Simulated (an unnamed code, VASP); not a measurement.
## One calculation of Se, two programs

```
Se
1.0
     4.36620    0.00000    0.00000
    -2.18310    3.78124    0.00000
     0.00000    0.00000    4.95360
Se
3
Direct
  0.77460 0.77460 0.00000
  0.00000 0.22540 0.66667
  0.22540 0.00000 0.33333
```

Alike in both runs: task relaxation of cell and atoms; functional BLYP; k mesh 7 × 7 × 6; occupations fermi-dirac, width 0.05 eV; no spin polarisation.

```csv
,VASP,unnamed code
version,VASP 6.6.1,unnamed code
potentials or method,"VASP PAW PBE potentials, release 64 (Se)",unnamed-code PAW
plane-wave cutoff (eV),600,420
valence electrons in the cell,18,48
```

The unnamed code gave:

* relaxed volume (Å³/atom): 45.75
* relaxed cell length with the largest relative difference (Å): 5.590

Problem. Which values does VASP return?

Solution. Relaxed volume (Å³/atom): 42.97; relaxed cell length with the largest relative difference (Å): 5.410.

VASP's potentials were made for PBE, not for BLYP. One of these differences is far larger than is usual between the two programs; its cause wasn't traced. VASP's potentials hold 18 valence electrons a cell and the unnamed code's 48, so a difference there can come from the potentials and not from the codes.

Noted on VASP's run: the volume moved by over 15 %. Noted on the unnamed code's run: the volume moved by over 15 %; odd divisions of the mesh miss points on the zone boundary, where band edges often lie, so the gap on the mesh can be too wide; the plane-wave basis is chosen anew once the cell has moved, so the energies of steps on either side of that aren't comparable.

Time and hardware:

|  | VASP | unnamed code |
| --- | --- | --- |
| wall time | not given | 114 s |
| run on | 1 core | 2 threads |
| processor | Intel Xeon Platinum 8259CL (Skylake/Cascade Lake) | Intel Xeon at 2.5 GHz (Skylake/Cascade Lake) |
| launch command | `mpirun -np 1 vasp_std > vasp.out` | `dft run input.yaml --threads 2 --pin off --max-ram 5632MiB --backend cpu --events-out ev --progress --plain --runs-dir out` |

Each run was timed once on a host shared with other jobs, which can slow it. The unnamed code's time covers its whole relaxation, of 14 steps. The unnamed code was a development build. These times show the scale of the cost.
